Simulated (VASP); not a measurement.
# Bi2B3Br (P-4m2) in VASP: single point with PBE

Aim: the single point of Bi2B3Br with PBE.

Everything below comes from runs of VASP 6.6.1. Logs are shortened: lines on timing, memory, paths and dates and some standing lists are left out, and cuts for length are marked.

**1. The cell of the first run**

The structure is tetragonal, space group P-4m2 (No. 115). The conventional cell has a = 3.521 Å, b = 3.521 Å, c = 10.993 Å, α = 90.00°, β = 90.00°, γ = 90.00°. B (site symmetry -4m2) has 4 Br at 2.49 Å within 3.3 Å. Within 3.2 Å of B (site symmetry 2mm) lie 5 Bi at 2.39 to 2.68 Å and 4 B at 2.85 Å. Within 3.2 Å of Bi (site symmetry 2mm) lie 5 B at 2.39 to 2.68 Å. Br (site symmetry -4m2) has 4 B at 2.49 Å within 3.3 Å.

**2. Single point, PBE**

INCAR reads:

```
PREC = Accurate ; ENCUT = 500
EDIFF = 1E-6 ; ISMEAR = 0
SIGMA = 0.1 ; LREAL = False
LASPH = True ; NELM = 120
ALGO = Normal ; ISIF = 2
LWAVE = False ; LCHARG = False
GGA = PE ; NBANDS = 32
GGA_COMPAT = False
```

KPOINTS reads:

```
regular mesh
0
Gamma
  10 10 4
```

POSCAR reads:

```
Bi2B3Br
1.0
    3.5213540961      0.0000000000      0.0000000000
    0.0000000000      3.5213540961      0.0000000000
    0.0000000000      0.0000000000     10.9932318669
B Bi Br
3 2 1
Direct
    0.5000000000      0.5000000000      0.0000000000
    0.0000000000      0.5000000000      0.4367702005
    0.5000000000      0.0000000000      0.5632297995
    0.0000000000      0.5000000000      0.6543320001
    0.5000000000      0.0000000000      0.3456679999
    0.0000000000      0.0000000000      0.0000000000
```

Potentials or basis: VASP PAW PBE potentials, release 64 (B, Bi_d, Br).

Launch:

```console
> cat potpaw_PBE.64/B/POTCAR potpaw_PBE.64/Bi_d/POTCAR potpaw_PBE.64/Br/POTCAR > POTCAR
> mpirun -np 1 vasp_std > vasp.out
```

OUTCAR:

```text
PREC = Accurate
   ENCUT = 500
   EDIFF = 1E-6
   ISMEAR = 0
   LREAL = False
   LASPH = True
   NELM = 120
   ISIF = 2
   GGA = PE

 ion  position               nearest neighbor table
   1  0.500  0.500  0.000-
   2  0.000  0.500  0.437-   4 2.39   5 2.68   5 2.68   5 2.68   5 2.68
   3  0.500  0.000  0.563-   5 2.39   4 2.68   4 2.68   4 2.68   4 2.68
   4  0.000  0.500  0.654-   2 2.39   3 2.68   3 2.68   3 2.68   3 2.68
   5  0.500  0.000  0.346-   3 2.39   2 2.68   2 2.68   2 2.68   2 2.68
   6  0.000  0.000  0.000-

  LATTYP: Found a simple tetragonal cell.
 ALAT       =     3.5213540961
 C/A-ratio  =     3.1218762916

  Lattice vectors:

 A1 = (   3.5213540961,   0.0000000000,   0.0000000000)
 A2 = (   0.0000000000,   3.5213540961,   0.0000000000)
 A3 = (   0.0000000000,   0.0000000000,  10.9932318669)

Analysis of symmetry for initial positions (statically):
=====================================================================
 Subroutine PRICEL returns:
 Original cell was already a primitive cell.

 Routine SETGRP: Setting up the symmetry group for a
 simple tetragonal supercell.

 Subroutine GETGRP returns: Found  8 space group operations
 (whereof  8 operations were pure point group operations)
 out of a pool of 16 trial point group operations.

The static configuration has the point symmetry D_2d.

Analysis of symmetry for dynamics (positions and initial velocities):
=====================================================================
 Subroutine PRICEL returns:
 Original cell was already a primitive cell.

 Routine SETGRP: Setting up the symmetry group for a
 simple tetragonal supercell.

 Subroutine GETGRP returns: Found  8 space group operations
 (whereof  8 operations were pure point group operations)
 out of a pool of 16 trial point group operations.

The dynamic configuration has the point symmetry D_2d.

 Subroutine INISYM returns: Found  8 space group operations
 (whereof  8 operations are pure point group operations),
 and found     1 'primitive' translations

----------------------------------------------------------------------------------------

                                     Primitive cell

  volume of cell :     136.3154

  direct lattice vectors                    reciprocal lattice vectors
     3.521354096  0.000000000  0.000000000     0.283981665  0.000000000  0.000000000
     0.000000000  3.521354096  0.000000000     0.000000000  0.283981665  0.000000000
     0.000000000  0.000000000 10.993231867     0.000000000  0.000000000  0.090965060

  length of vectors
     3.521354096  3.521354096 10.993231867     0.283981665  0.283981665  0.090965060

  position of ions in fractional coordinates (direct lattice)
     0.500000000  0.500000000  0.000000000
     0.000000000  0.500000000  0.436770200
     0.500000000  0.000000000  0.563229800
     0.000000000  0.500000000  0.654332000
     0.500000000  0.000000000  0.345668000
     0.000000000  0.000000000  0.000000000

  ion indices of the primitive-cell ions
   primitive index   ion index
                 1           1
                 2           2
                 3           3
                 4           4
                 5           5
                 6           6

----------------------------------------------------------------------------------------

 KPOINTS: regular mesh

Automatic generation of k-mesh.
 Grid dimensions read from file:
 generate k-points for:   10   10    4

 Generating k-lattice:

  Cartesian coordinates                     Fractional coordinates (reciprocal lattice)
     0.028398167  0.000000000  0.000000000     0.100000000  0.000000000  0.000000000
     0.000000000  0.028398167  0.000000000     0.000000000  0.100000000  0.000000000
     0.000000000  0.000000000  0.022741265     0.000000000  0.000000000  0.250000000

  Length of vectors
     0.028398167  0.028398167  0.022741265

  Shift w.r.t. Gamma in fractional coordinates (k-lattice)
     0.000000000  0.000000000  0.000000000

 Subroutine IBZKPT returns following result:
 ===========================================

 Found     63 irreducible k-points:

 Following reciprocal coordinates:
            Coordinates               Weight
  0.000000  0.000000  0.000000      1.000000
  0.100000  0.000000  0.000000      4.000000
  0.200000  0.000000  0.000000      4.000000
  0.300000  0.000000  0.000000      4.000000
  0.400000  0.000000  0.000000      4.000000
  0.500000  0.000000  0.000000      2.000000
[... 16 lines left out ...]
  0.100000  0.000000  0.250000      8.000000
  0.200000  0.000000  0.250000      8.000000
 [... further k-points ...]
   k-points           NKPTS =     63   k-points in BZ     NKDIM =     63   number of bands    NBANDS=     32
   number of dos      NEDOS =    301   number of ions     NIONS =      6
   total plane-waves  NPLWV =  62720
   dimension x,y,z NGX =    28 NGY =   28 NGZ =   80
   dimension x,y,z NGXF=    56 NGYF=   56 NGZF=  160
   ions per type =               3   2   1
   NGX,Y,Z   is equivalent  to a cutoff of  13.22, 13.22, 12.10 a.u.
   NGXF,Y,Z  is equivalent  to a cutoff of  26.44, 26.44, 24.20 a.u.
 SYSTEM =  unknown system
   PREC   = accura    normal or accurate (medium, high low for compatibility)
   ISTART =      0    job   : 0-new  1-cont  2-samecut
   ICHARG =      2    charge: 1-file 2-atom 10-const
   ISPIN  =      1    spin polarized calculation?
   LNONCOLLINEAR =      F non collinear calculations
   LSORBIT =      F    spin-orbit coupling
   LASPH  =      T    aspherical Exc in radial PAW
   ENCUT  =  500.0 eV  36.75 Ry    6.06 a.u.   6.42  6.42 20.04*2*pi/ulx,y,z
   NELM   =    120;   NELMIN=  2; NELMDL= -5     # of ELM steps
   EDIFF  = 0.1E-05   stopping-criterion for ELM
   LREAL  =      F    real-space projection
   EDIFFG = 0.1E-04   stopping-criterion for IOM
   NSW    =      0    number of steps for IOM
   IBRION =     -1    ionic relax: 0-MD 1-quasi-New 2-CG
   NFREE  =      0    steps in history (QN), initial steepest desc. (CG)
   ISIF   =      2    stress and relaxation
   ISYM   =      2    0-nonsym 1-usesym 2-fastsym
   POTIM  = 0.5000    time-step for ionic-motion
   TEBEG  =    0.0;   TEEND  =   0.0 temperature during run
   PSTRESS=    0.0 pullay stress
   NELECT =      46.0000    total number of electrons
   NUPDOWN=      -1.0000    fix difference up-down
   EMIN   =  10.00;   EMAX   =-10.00  energy-range for DOS
   EFERMI =   0.00;   METHOD = LEGACY
   ISMEAR =     0;   SIGMA  =   0.10  broadening in eV -4-tet -1-fermi 0-gaus
   EFERMI_NEDOS =   21; number of points for ismear=-14 and -15
   IALGO  =     38    algorithm
   IMIX   =      4    mixing-type and parameters
     AMIX     =   0.40;   BMIX     =  1.00
     AMIX_MAG =   1.60;   BMIX_MAG =  1.00
  volume/ion in A,a.u.               =      22.72       153.32
  Fermi-wavevector in a.u.,A,eV,Ry     =   1.139758  2.153830 17.674614  1.299047
  Thomas-Fermi vector in A             =   2.276461
   LORBIT       =      0    0 simple, 1 ext, 2 COOP (PROOUT), +10 PAW based schemes
   GGA     = PE    functional components
   LHFCALC =     F    Hartree Fock is set to
   AEXX    =    0.0000 exact exchange contribution
   IVDW    =     0    specifies the selected vdW correction
   LEPSILON=     F    determine dielectric tensor
   LRPA    =     F    only Hartree local field effects (RPA)
 non-spin polarized calculation
 Gauss-broadening in eV      SIGMA  =   0.10
  energy-cutoff  :      500.00
  volume of cell :      136.32
 maximum number of plane-waves:      3484
 NGX is ok and might be reduce to    28

 number of electron      46.0000014 magnetization

 Free energy of the ion-electron system (eV)
  ---------------------------------------------------
  ext. energy  EPLUGINS =         0.00000000
  ---------------------------------------------------
  free energy    TOTEN  =       -21.16100537 eV

  energy without entropy =      -21.14885932  energy(sigma->0) =      -21.15493234

 E-fermi :   4.6841     XC(G=0):  -9.2442

 val. band max:        4.6727570751   @ k =   0.5000   0.2000   0.0000
 cond. band min:       4.6861904185   @ k =   0.4000   0.0000   0.0000
 fundamental gap:      0.0134333434
 Fermi energy:         4.6841211339

 k-point     1 :       0.0000    0.0000    0.0000
  band No.  band energies     occupation
      1     -18.1490      2.00000
      2     -18.1448      2.00000
      3     -18.0103      2.00000
      4     -18.0082      2.00000
      5     -17.9939      2.00000
      6     -17.9912      2.00000
[... 24 lines left out ...]
     31      10.0032      0.00000
     32      10.2592      0.00000

 k-point     2 :       0.1000    0.0000    0.0000
  band No.  band energies     occupation
      1     -18.1396      2.00000
      2     -18.1355      2.00000
      3     -18.0058      2.00000
      4     -18.0041      2.00000
      5     -17.9984      2.00000
      6     -17.9959      2.00000
[... 24 lines left out ...]
     31      10.3089      0.00000
     32      10.4444      0.00000

 k-point     3 :       0.2000    0.0000    0.0000
  band No.  band energies     occupation
      1     -18.1174      2.00000
      2     -18.1140      2.00000
      3     -18.0100      2.00000
      4     -18.0082      2.00000
      5     -17.9922      2.00000
      6     -17.9917      2.00000
[... 24 lines left out ...]
     31       9.5061      0.00000
     32       9.7119      0.00000

 k-point     4 :       0.3000    0.0000    0.0000
  band No.  band energies     occupation
      1     -18.0956      2.00000
      2     -18.0933      2.00000
      3     -18.0242      2.00000
      4     -18.0231      2.00000
      5     -17.9831      2.00000
      6     -17.9739      2.00000
[... 654 lines left out ...]
     31      10.0083      0.00000
     32      10.2269      0.00000

 k-point    23 :       0.1000    0.0000    0.2500
  band No.  band energies     occupation
      1     -18.1396      2.00000
      2     -18.1355      2.00000
      3     -18.0058      2.00000
      4     -18.0042      2.00000
      5     -17.9984      2.00000
      6     -17.9959      2.00000
[... 24 lines left out ...]
     31      10.3167      0.00000
     32      10.4358      0.00000

 k-point    24 :       0.2000    0.0000    0.2500
  band No.  band energies     occupation
      1     -18.1174      2.00000
      2     -18.1140      2.00000
      3     -18.0100      2.00000
      4     -18.0082      2.00000
      5     -17.9922      2.00000
      6     -17.9917      2.00000
[... 24 lines left out ...]
     31       9.4885      0.00000
     32       9.7181      0.00000

 [... further k-points ...]

------------------------ aborting loop because EDIFF is reached ----------------------------------------

  FORCE on cell =-STRESS in cart. coord.  units (eV):
  Direction    XX          YY          ZZ          XY          YZ          ZX
  --------------------------------------------------------------------------------------
  -------------------------------------------------------------------------------------
  Total       -0.0099123     -0.0099123     -0.0056014      0.0000000      0.0000000      0.0000000
  in kB       -0.1165044     -0.1165044     -0.0658355      0.0000000      0.0000000      0.0000000
  external PRESSURE =      -0.0996148 kB  Pullay stress =       0.0000000 kB

 VOLUME and BASIS-vectors are now :
 -----------------------------------------------------------------------------
  energy-cutoff  :      500.00
  volume of cell :      136.32
      direct lattice vectors                 reciprocal lattice vectors
     3.521354096  0.000000000  0.000000000     0.283981665  0.000000000  0.000000000
     0.000000000  3.521354096  0.000000000     0.000000000  0.283981665  0.000000000
     0.000000000  0.000000000 10.993231867     0.000000000  0.000000000  0.090965060

 POSITION                                       TOTAL-FORCE (eV/Angst)
 -----------------------------------------------------------------------------------
      1.76068      1.76068      0.00000         0.000000     -0.000000      0.000000
      0.00000      1.76068      4.80152         0.000000     -0.000000      0.003007
      1.76068      0.00000      6.19172         0.000000     -0.000000     -0.003007
      0.00000      1.76068      7.19322        -0.000000      0.000000      0.008090
      1.76068      0.00000      3.80001         0.000000     -0.000000     -0.008090
      0.00000      0.00000      0.00000         0.000000     -0.000000      0.000000
 -----------------------------------------------------------------------------------
    total drift:                                0.000000      0.000000      0.000000

  FREE ENERGIE OF THE ION-ELECTRON SYSTEM (eV)
  ---------------------------------------------------
  free  energy   TOTEN  =       -21.1610053713 eV

  energy  without entropy=      -21.1488593180  energy(sigma->0) =      -21.15493234
```

Wall time 3.9 min (1 thread of Intel Xeon (Emerald Rapids), shared host); peak memory 0.39 GiB.

Results:

```yaml
Free_energy: -21.1610 eV
Pressure: 0.0 GPa
Largest_force: 0.008 eV/Å
Band_gap_on_the_k_mesh: zero (bands 23 and 24 overlap by 2.30 eV)
```

Forces on the atoms (eV/Å):
```
B    0.000  0.000  0.000
B    0.000  0.000  0.003
B    0.000  0.000 -0.003
Bi   0.000  0.000  0.008
Bi   0.000  0.000 -0.008
Br   0.000  0.000  0.000
```

Levels at points of the mesh, in eV from the Fermi level:
```csv
k point,band 19,band 20,band 21,band 22,band 23,band 24,band 25,band 26,band 27,band 28
"(0.00, 0.00, 0.00)",-2.52,-1.67,-1.67,-1.05,0.57,0.86,0.86,2.06,2.97,4.67
"(0.50, 0.00, 0.00)",-2.87,-2.80,-0.27,0.89,0.90,0.94,1.18,1.18,1.64,1.78
"(0.50, 0.50, 0.00)",-4.78,-4.78,-3.48,-3.18,-2.91,-0.75,-0.75,0.93,2.50,2.55
"(0.00, 0.00, 0.50)",-2.54,-1.67,-1.67,-1.44,0.57,0.87,0.87,1.89,4.26,4.39
"(0.50, 0.00, 0.50)",-2.80,-2.63,0.07,0.86,0.90,0.91,1.18,1.18,1.55,1.58
"(0.50, 0.50, 0.50)",-4.77,-4.77,-3.24,-3.17,-3.15,-0.77,-0.77,0.78,2.66,2.84
```

Caveat: spin-orbit coupling is left out, which moves the levels of the heavy elements; this functional lacks dispersion, which binds layers or chains, so the pressure and a relaxed spacing across them are unreliable.
